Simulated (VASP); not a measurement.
A run of VASP 6.6.1 is set up as follows.

Contents of INCAR:

```
SYSTEM = Pt
ALGO = Normal
EDIFF = 1E-7
EDIFFG = -0.05
ENCUT = 500
GGA = PE
GGA_COMPAT = .False.
IBRION = 2
ISIF = 3
ISMEAR = 0
LASPH = .True.
LCHARG = .False.
LREAL = .False.
LWAVE = .False.
NELM = 120
NELMIN = 4
NSW = 100
PREC = Accurate
SIGMA = 0.1
```

Contents of KPOINTS:

```
k-points
0
Gamma
  8 8 8
  0 0 0
```

POSCAR

```
Pt
1.0
    0.0000000000      1.9600012148      1.9600012148
    1.9600012148      0.0000000000      1.9600012148
    1.9600012148      1.9600012148      0.0000000000
Pt
1
Direct
    0.0000000000      0.0000000000      0.0000000000
```

Potentials or basis: VASP PAW PBE potentials, release 64 (Pt).

The run is started by

```console
$ cat potpaw_PBE.64/Pt/POTCAR > POTCAR
$ mpirun -np 1 vasp_std > vasp.out
```

Q: What does it give for the relaxed volume?

A: 15.59 Å³/atom.

Q: What does it give for the space group after relaxing (to 0.1 Å)?

A: Fm-3m (No. 225).

Q: Estimate the band gap on the k mesh.

A: Zero (bands 5 and 6 overlap by 2.10 eV).

Final structure:
```
Pt
1.0
     0.00000    1.98273    1.98273
     1.98273    0.00000    1.98273
     1.98273    1.98273    0.00000
Pt
1
Cartesian
  0.0000 0.0000 0.0000
```

Caveat: spin-orbit coupling is left out, which moves the levels of the heavy elements.

Cost: the PBE cell relaxation behind this needed 6.9 s (wall time) on one MPI rank of Intel Xeon 8481C. The host was shared with other jobs, which can slow a run.
